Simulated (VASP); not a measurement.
# Na (P6_3/mmc) in VASP: a series of runs

The runs below take Na through single point, with PBE.

Program: VASP 6.6.1. These are calculated values, not measurements. Logs are shortened: lines on timing, memory, paths and dates and some standing lists are left out, and cuts for length are marked.

### Step 1. The cell of the first run

The structure is hexagonal, space group P6_3/mmc (No. 194). Conventional cell: a = 3.593 Å, b = 3.593 Å, c = 11.672 Å, α = 90.00°, β = 90.00°, γ = 120.00°. Within 4.7 Å of Na (site symmetry -3m) lie 12 Na at 3.58 to 3.59 Å. Na (site symmetry -6m2) has 12 Na at 3.58 to 3.59 Å within 4.7 Å.

This isn't the form of Na at room conditions, which is bcc.

### Step 2. Single point, PBE (32.62 Å³/atom)

Input file INCAR:

```
SYSTEM = Na
ALGO     = Normal         ! electronic algorithm
EDIFF    = 1E-7           ! SCF threshold, eV
ENCUT    = 520            ! plane-wave cutoff, eV
GGA      = PE             ! functional
ISIF     = 2              ! what is computed and relaxed
ISMEAR   = -1             ! smearing method
LASPH    = .True.         ! aspherical terms in the spheres
LCHARG   = .False.        ! write CHGCAR
LREAL    = .False.        ! projectors in reciprocal space
LWAVE    = .False.        ! write WAVECAR
NBANDS   = 22             ! bands
NELM     = 80             ! most SCF steps
PREC     = Accurate       ! precision mode
SIGMA    = 0.1            ! smearing width, eV
```

Input file KPOINTS:

```
k-points
0
Gamma
  11 11 3
  0 0 0
```

Input file POSCAR:

```
Na
1.0
    3.5928886713      0.0000000000      0.0000000000
   -1.7964443357      3.1115328623      0.0000000000
    0.0000000000      0.0000000000     11.6716386281
Na
4
Direct
    0.0000000000      0.0000000000      1.0000000000
    0.0000000000      0.0000000000      0.5000000000
    0.3333333333      0.6666666667      0.2500000000
    0.6666666667      0.3333333333      0.7500000000
```

Potentials or basis: VASP PAW PBE potentials, release 64 (Na_pv).

Launch:

```bash
> cat potpaw_PBE.64/Na_pv/POTCAR > POTCAR
> mpirun -np 1 vasp_std > vasp.out
```

OUTCAR:

```text
SYSTEM = Na
   EDIFF = 1E-7
   ENCUT = 520
   GGA = PE
   ISIF = 2
   ISMEAR = -1
   LASPH = .True.
   LREAL = .False.
   NELM = 80
   PREC = Accurate

 ion  position               nearest neighbor table
   1  0.000  0.000  0.000-
   2  0.000  0.000  0.500-
   3  0.333  0.667  0.250-
   4  0.667  0.333  0.750-

  LATTYP: Found a hexagonal cell.
 ALAT       =     3.5928886713
 C/A-ratio  =     3.2485389045

  Lattice vectors:

 A1 = (   3.5928886713,   0.0000000000,   0.0000000000)
 A2 = (  -1.7964443357,   3.1115328623,   0.0000000000)
 A3 = (   0.0000000000,   0.0000000000,  11.6716386281)

Analysis of symmetry for initial positions (statically):
=====================================================================
 Subroutine PRICEL returns:
 Original cell was already a primitive cell.

 Routine SETGRP: Setting up the symmetry group for a
 hexagonal supercell.

 Subroutine GETGRP returns: Found 24 space group operations
 (whereof 12 operations were pure point group operations)
 out of a pool of 24 trial point group operations.

The static configuration has the point symmetry D_3d.
 The point group associated with its full space group is D_6h.

Analysis of symmetry for dynamics (positions and initial velocities):
=====================================================================
 Subroutine PRICEL returns:
 Original cell was already a primitive cell.

 Routine SETGRP: Setting up the symmetry group for a
 hexagonal supercell.

 Subroutine GETGRP returns: Found 24 space group operations
 (whereof 12 operations were pure point group operations)
 out of a pool of 24 trial point group operations.

The dynamic configuration has the point symmetry D_3d.
 The point group associated with its full space group is D_6h.

 Subroutine INISYM returns: Found 24 space group operations
 (whereof 12 operations are pure point group operations),
 and found     1 'primitive' translations

----------------------------------------------------------------------------------------

                                     Primitive cell

  volume of cell :     130.4818

  direct lattice vectors                    reciprocal lattice vectors
     3.592888671  0.000000000  0.000000000     0.278327577  0.160692502  0.000000000
    -1.796444336  3.111532862  0.000000000     0.000000000  0.321385004  0.000000000
     0.000000000  0.000000000 11.671638628     0.000000000  0.000000000  0.085677773

  length of vectors
     3.592888671  3.592888671 11.671638628     0.321385004  0.321385004  0.085677773

  position of ions in fractional coordinates (direct lattice)
     0.000000000  0.000000000  0.000000000
     0.000000000  0.000000000  0.500000000
     0.333333333  0.666666667  0.250000000
     0.666666667  0.333333333  0.750000000

  ion indices of the primitive-cell ions
   primitive index   ion index
                 1           1
                 2           2
                 3           3
                 4           4

----------------------------------------------------------------------------------------

 KPOINTS: k-points

Automatic generation of k-mesh.
 Grid dimensions read from file:
 generate k-points for:   11   11    3

 Generating k-lattice:

  Cartesian coordinates                     Fractional coordinates (reciprocal lattice)
     0.025302507  0.014608409  0.000000000     0.090909091  0.000000000  0.000000000
     0.000000000  0.029216819  0.000000000     0.000000000  0.090909091  0.000000000
     0.000000000  0.000000000  0.028559258     0.000000000  0.000000000  0.333333333

  Length of vectors
     0.029216819  0.029216819  0.028559258

  Shift w.r.t. Gamma in fractional coordinates (k-lattice)
     0.000000000  0.000000000  0.000000000

 Subroutine IBZKPT returns following result:
 ===========================================

 Found     32 irreducible k-points:

 Following reciprocal coordinates:
            Coordinates               Weight
  0.000000  0.000000  0.000000      1.000000
  0.090909  0.000000  0.000000      6.000000
  0.181818  0.000000  0.000000      6.000000
  0.272727 -0.000000  0.000000      6.000000
  0.363636  0.000000  0.000000      6.000000
  0.454545  0.000000  0.000000      6.000000
[... 16 lines left out ...]
  0.090909  0.090909  0.333333     12.000000
  0.181818  0.090909  0.333333     24.000000
 [... further k-points ...]
   k-points           NKPTS =     32   k-points in BZ     NKDIM =     32   number of bands    NBANDS=     22
   number of dos      NEDOS =    301   number of ions     NIONS =      4
   total plane-waves  NPLWV =  70560
   dimension x,y,z NGX =    28 NGY =   28 NGZ =   90
   dimension x,y,z NGXF=    56 NGYF=   56 NGZF=  180
   ions per type =               4
   NGX,Y,Z   is equivalent  to a cutoff of  12.96, 12.96, 12.82 a.u.
   NGXF,Y,Z  is equivalent  to a cutoff of  25.91, 25.91, 25.64 a.u.
 SYSTEM =  Na
   PREC   = accura    normal or accurate (medium, high low for compatibility)
   ISTART =      0    job   : 0-new  1-cont  2-samecut
   ICHARG =      2    charge: 1-file 2-atom 10-const
   ISPIN  =      1    spin polarized calculation?
   LNONCOLLINEAR =      F non collinear calculations
   LSORBIT =      F    spin-orbit coupling
   LASPH  =      T    aspherical Exc in radial PAW
   ENCUT  =  520.0 eV  38.22 Ry    6.18 a.u.   6.68  6.68 21.70*2*pi/ulx,y,z
   NELM   =     80;   NELMIN=  2; NELMDL= -5     # of ELM steps
   EDIFF  = 0.1E-06   stopping-criterion for ELM
   LREAL  =      F    real-space projection
   EDIFFG = 0.1E-05   stopping-criterion for IOM
   NSW    =      0    number of steps for IOM
   IBRION =     -1    ionic relax: 0-MD 1-quasi-New 2-CG
   NFREE  =      0    steps in history (QN), initial steepest desc. (CG)
   ISIF   =      2    stress and relaxation
   ISYM   =      2    0-nonsym 1-usesym 2-fastsym
   POTIM  = 0.5000    time-step for ionic-motion
   TEBEG  =    0.0;   TEEND  =   0.0 temperature during run
   PSTRESS=    0.0 pullay stress
   NELECT =      28.0000    total number of electrons
   NUPDOWN=      -1.0000    fix difference up-down
   EMIN   =  10.00;   EMAX   =-10.00  energy-range for DOS
   EFERMI =   0.00;   METHOD = LEGACY
   ISMEAR =    -1;   SIGMA  =   0.10  broadening in eV -4-tet -1-fermi 0-gaus
   EFERMI_NEDOS =   21; number of points for ismear=-14 and -15
   IALGO  =     38    algorithm
   IMIX   =      4    mixing-type and parameters
     AMIX     =   0.40;   BMIX     =  1.00
     AMIX_MAG =   1.60;   BMIX_MAG =  1.00
  volume/ion in A,a.u.               =      32.62       220.13
  Fermi-wavevector in a.u.,A,eV,Ry     =   0.980116  1.852151 13.070131  0.960628
  Thomas-Fermi vector in A             =   2.111021
   LORBIT       =      0    0 simple, 1 ext, 2 COOP (PROOUT), +10 PAW based schemes
   GGA     = PE    functional components
   LHFCALC =     F    Hartree Fock is set to
   AEXX    =    0.0000 exact exchange contribution
   IVDW    =     0    specifies the selected vdW correction
   LEPSILON=     F    determine dielectric tensor
   LRPA    =     F    only Hartree local field effects (RPA)
 non-spin polarized calculation
  energy-cutoff  :      520.00
  volume of cell :      130.48
 maximum number of plane-waves:      3542
 NGX is ok and might be reduce to    28

 number of electron      28.0000017 magnetization

 Free energy of the ion-electron system (eV)
  ---------------------------------------------------
  ext. energy  EPLUGINS =         0.00000000
  ---------------------------------------------------
  free energy    TOTEN  =        -5.20508676 eV

  energy without entropy =       -5.13758624  energy(sigma->0) =       -5.17133650

 E-fermi :   0.7447     XC(G=0):  -6.8451

 val. band max:        0.7417326617   @ k =   0.1818   0.0000   0.3333
 cond. band min:       0.7525176948   @ k =   0.2727   0.2727   0.3333
 fundamental gap:      0.0107850331
 Fermi energy:         0.7447381934

 k-point     1 :       0.0000    0.0000    0.0000
  band No.  band energies     occupation
      1     -24.1420      2.00000
      2     -24.1143      2.00000
      3     -24.1141      2.00000
      4     -24.0942      2.00000
      5     -24.0942      2.00000
      6     -24.0903      2.00000
[... 14 lines left out ...]
     21      11.4318      0.00000
     22      11.6967      0.00000

 k-point     2 :       0.0909    0.0000    0.0000
  band No.  band energies     occupation
      1     -24.1405      2.00000
      2     -24.1148      2.00000
      3     -24.1146      2.00000
      4     -24.0973      2.00000
      5     -24.0952      2.00000
      6     -24.0927      2.00000
[... 14 lines left out ...]
     21      10.2383      0.00000
     22      10.3250      0.00000

 k-point     3 :       0.1818    0.0000    0.0000
  band No.  band energies     occupation
      1     -24.1364      2.00000
      2     -24.1174      2.00000
      3     -24.1173      2.00000
      4     -24.1055      2.00000
      5     -24.1000      2.00000
      6     -24.0979      2.00000
[... 14 lines left out ...]
     21       8.2391      0.00000
     22       8.3204      0.00000

 k-point     4 :       0.2727   -0.0000    0.0000
  band No.  band energies     occupation
      1     -24.1309      2.00000
      2     -24.1247      2.00000
      3     -24.1231      2.00000
      4     -24.1158      2.00000
      5     -24.1117      2.00000
      6     -24.1014      2.00000
[... 14 lines left out ...]
     21       7.7937      0.00000
     22       7.8191      0.00000

 k-point     5 :       0.3636    0.0000    0.0000
  band No.  band energies     occupation
      1     -24.1339      2.00000
      2     -24.1337      2.00000
      3     -24.1251      2.00000
      4     -24.1225      2.00000
      5     -24.1213      2.00000
      6     -24.1044      2.00000
[... 417 lines left out ...]
 k-point    22 :       0.4545    0.0000    0.3333
  band No.  band energies     occupation
      1     -24.1384      2.00000
      2     -24.1372      2.00000
      3     -24.1332      2.00000
      4     -24.1316      2.00000
      5     -24.1114      2.00000
      6     -24.1075      2.00000
[... 14 lines left out ...]
     21       6.1248      0.00000
     22       7.1682      0.00000

 k-point    23 :       0.0909    0.0909    0.3333
  band No.  band energies     occupation
      1     -24.1348      2.00000
      2     -24.1269      2.00000
      3     -24.1059      2.00000
      4     -24.1017      2.00000
      5     -24.0996      2.00000
      6     -24.0993      2.00000
[... 14 lines left out ...]
     21       8.9035      0.00000
     22       9.0311      0.00000

 k-point    24 :       0.1818    0.0909    0.3333
  band No.  band energies     occupation
      1     -24.1311      2.00000
      2     -24.1269      2.00000
      3     -24.1148      2.00000
      4     -24.1098      2.00000
      5     -24.1093      2.00000
      6     -24.1051      2.00000
[... 14 lines left out ...]
     21       7.6230      0.00000
     22       7.8570      0.00000

 [... further k-points ...]

------------------------ aborting loop because EDIFF is reached ----------------------------------------

  FORCE on cell =-STRESS in cart. coord.  units (eV):
  Direction    XX          YY          ZZ          XY          YZ          ZX
  --------------------------------------------------------------------------------------
  -------------------------------------------------------------------------------------
  Total        0.9614476      0.9614476      1.1898697     -0.0000000      0.0000000      0.0000000
  in kB       11.8055498     11.8055498     14.6103289     -0.0000000      0.0000000      0.0000000
  external PRESSURE =      12.7404762 kB  Pullay stress =       0.0000000 kB

 VOLUME and BASIS-vectors are now :
 -----------------------------------------------------------------------------
  energy-cutoff  :      520.00
  volume of cell :      130.48
      direct lattice vectors                 reciprocal lattice vectors
     3.592888671  0.000000000  0.000000000     0.278327577  0.160692502  0.000000000
    -1.796444336  3.111532862  0.000000000     0.000000000  0.321385004  0.000000000
     0.000000000  0.000000000 11.671638628     0.000000000  0.000000000  0.085677773

 POSITION                                       TOTAL-FORCE (eV/Angst)
 -----------------------------------------------------------------------------------
      0.00000      0.00000      0.00000         0.000000      0.000000      0.000000
      0.00000      0.00000      5.83582         0.000000      0.000000      0.000000
     -0.00000      2.07436      2.91791        -0.000000      0.000000     -0.000000
      1.79644      1.03718      8.75373         0.000000     -0.000000      0.000000
 -----------------------------------------------------------------------------------
    total drift:                                0.000000     -0.000000      0.000000

  FREE ENERGIE OF THE ION-ELECTRON SYSTEM (eV)
  ---------------------------------------------------
  free  energy   TOTEN  =        -5.2050867621 eV

  energy  without entropy=       -5.1375862386  energy(sigma->0) =       -5.17133650
```

Wall time 30 s (1 thread of Intel Xeon 6975P-C (Granite Rapids), shared host); peak memory 0.27 GiB.

What came out:

* Free energy: -5.2051 eV
* Pressure: 1.3 GPa
* Band gap on the k mesh: zero (bands 14 and 15 overlap by 3.68 eV)

Stress tensor (GPa, compression positive):
```
1.18 0.00 0.00
0.00 1.18 0.00
0.00 0.00 1.46
```

### Step 3. Single point, PBE (34.10 Å³/atom)

This run uses another cell than the first one, of 34.10 Å³/atom.

Input file INCAR:

```
  PREC = Accurate
  ENCUT = 520
  EDIFF = 1E-7
  ISMEAR = -1
  SIGMA = 0.1
  LREAL = F
  LASPH = T
  NELM = 100
  ALGO = Normal
  ISIF = 2
  LWAVE = F
  LCHARG = F
  GGA = PE
  NBANDS = 22
```

Input file KPOINTS:

```
Automatic mesh
0
Gamma
  11 11 3
```

Input file POSCAR:

```
Na
1.0
    3.6465217825      0.0000000000      0.0000000000
   -1.8232608913      3.1579804991      0.0000000000
    0.0000000000      0.0000000000     11.8458678763
Na
4
Direct
    0.0000000000      0.0000000000      1.0000000000
    0.0000000000      0.0000000000      0.5000000000
    0.3333333333      0.6666666667      0.2500000000
    0.6666666667      0.3333333333      0.7500000000
```

Potentials or basis: VASP PAW PBE potentials, release 64 (Na_pv).

Launch:

```bash
> cat potpaw_PBE.64/Na_pv/POTCAR > POTCAR
> mpirun -np 1 vasp_std > vasp.out
```

It took 32 s on 1 thread of Intel Xeon 6975P-C (Granite Rapids), shared host; peak memory 0.27 GiB.

Results (log left out):

```yaml
Free_energy: -5.2430 eV
Pressure: 0.8 GPa
Band_gap_on_the_k_mesh: zero (bands 14 and 15 overlap by 3.58 eV)
```

Stress tensor (GPa, compression positive):
```
0.69 0.00 0.00
0.00 0.69 0.00
0.00 0.00 0.94
```

Levels at points of the mesh, in eV from the Fermi level:
```tsv
k point	band 13	band 14	band 15	band 16	band 17	band 18
(0.00, 0.00, 0.00)	-3.48	-2.38	-2.38	0.57	1.06	5.85
```

### Step 4. Single point, PBE (35.59 Å³/atom)

This run uses another cell than the first one, of 35.59 Å³/atom.

Input file INCAR:

```
PREC     = Accurate       # precision mode
ENCUT    = 520            # plane-wave cutoff, eV
EDIFF    = 1E-6           # SCF threshold, eV
ISMEAR   = -1             # smearing method
SIGMA    = 0.1            # smearing width, eV
LREAL    = F              # projectors in reciprocal space
LASPH    = T              # aspherical terms in the spheres
NELM     = 80             # most SCF steps
ALGO     = Normal         # electronic algorithm
ISIF     = 2              # what is computed and relaxed
LWAVE    = F              # write WAVECAR
LCHARG   = F              # write CHGCAR
GGA      = PE             # functional
NBANDS   = 22             # bands
```

KPOINTS is that of step 3.

Input file POSCAR:

```
Na
1.0
    3.6986219898      0.0000000000      0.0000000000
   -1.8493109949      3.2031006022      0.0000000000
    0.0000000000      0.0000000000     12.0151174268
Na
4
Direct
    0.0000000000      0.0000000000      1.0000000000
    0.0000000000      0.0000000000      0.5000000000
    0.3333333333      0.6666666667      0.2500000000
    0.6666666667      0.3333333333      0.7500000000
```

Launch:

```bash
> cat potpaw_PBE.64/Na_pv/POTCAR > POTCAR
> mpirun -np 1 vasp_std > vasp.out
```

Run time: 27 s. Hardware: 1 thread of Intel Xeon 6975P-C (Granite Rapids), shared host; peak memory 0.26 GiB.

Results (log left out):

```
Free energy            : -5.2640 eV
Pressure               : 0.4 GPa
Band gap on the k mesh : zero (bands 14 and 15 overlap by 3.49 eV)
```

Stress tensor (GPa, compression positive):
```
0.28 0.00 0.00
0.00 0.28 0.00
0.00 0.00 0.51
```

Levels at points of the mesh, in eV from the Fermi level:
| k point | band 13 | band 14 | band 15 | band 16 | band 17 | band 18 |
| --- | --- | --- | --- | --- | --- | --- |
| (0.00, 0.00, 0.00) | -3.38 | -2.31 | -2.31 | 0.57 | 1.02 | 5.70 |

### Step 5. Overview

| cell | gap on the mesh (eV) | pressure (GPa) |
| --- | --- | --- |
| a = 3.593, b = 3.593, c = 11.672 Å, angles 90.0, 90.0, 120.0°, 4 atoms | none | 1.3 |
| a = 3.647, b = 3.647, c = 11.846 Å, angles 90.0, 90.0, 120.0°, 4 atoms | none | 0.8 |
| a = 3.699, b = 3.699, c = 12.015 Å, angles 90.0, 90.0, 120.0°, 4 atoms | none | 0.4 |

Alike in all rows: task single point; level PBE; potentials or basis VASP PAW PBE potentials, release 64 (Na_pv); no spin polarisation; k mesh 11 × 11 × 3; cutoff (eV) 520; smearing fermi-dirac 0.1 eV.

Absolute energies hang on the potentials; compare differences alone.
